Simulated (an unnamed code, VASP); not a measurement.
# Li2O: VASP beside the unnamed code

Contents of INCAR:

```
SYSTEM = Li2O
  PREC = Accurate
  ENCUT = 750
  EDIFF = 1E-6
  ISMEAR = 0
  SIGMA = 0.02
  LREAL = .False.
  LASPH = .True.
  NELM = 120
  ALGO = Normal
  ISIF = 2
  LWAVE = .False.
  LCHARG = .True.
  GGA = PE
  LELF = .True.
  LVHAR = .True.
  NBANDS = 13
  GGA_COMPAT = .False.
```

File KPOINTS:

```
Automatic mesh
0
Gamma
  8 8 8
  0 0 0
```

The input POSCAR:

```
Li2O
1.0
    0.0000000000      2.3241191350      2.3241191350
    2.3241191350      0.0000000000      2.3241191350
    2.3241191350      2.3241191350      0.0000000000
Li O
2 1
Direct
    0.2500000000      0.2500000000      0.2500000000
    0.7500000000      0.7500000000      0.7500000000
    0.0000000000      0.0000000000      0.0000000000
```

Input for the unnamed code:

```yaml
crystal:
  lattice:
    - [0.0, 2.324119135, 2.324119135]
    - [2.324119135, 0.0, 2.324119135]
    - [2.324119135, 2.324119135, 0.0]
  atoms:
    - { symbol: Li, position: [0.25, 0.25, 0.25] }
    - { symbol: Li, position: [0.75, 0.75, 0.75] }
    - { symbol: O, position: [0.0, 0.0, 0.0] }
basis:
  ecutwfc: 420
kpoints:
  mp_grid: { grid: [8, 8, 8] }
hamiltonian:
  xc: pbe
scf:
  occupations: { method: gaussian, width: 0.02 }
output:
  forces: true
  stress: true
  eigenvalues: true
```

Alike in both runs: task single point; functional PBE; k mesh 8 × 8 × 8; occupations gaussian, width 0.02 eV; no spin polarisation.

|  | VASP | unnamed code |
| --- | --- | --- |
| version | VASP 6.6.1 | unnamed code |
| potentials or method | VASP PAW PBE potentials, release 64 (Li_sv, O), cutoff 750 eV | scalar-relativistic, plane waves, PAW |
| valence electrons in the cell | 12 | 12 |

The unnamed code gave:

- gap on the k mesh at the Fermi level (eV): 4.96
- least direct gap on the mesh (eV): 5.13
- pressure (GPa): -1.1

Task: Estimate VASP's values.

Result: gap on the k mesh at the Fermi level (eV): 4.94; least direct gap on the mesh (eV): 5.13; pressure (GPa): -1.5.
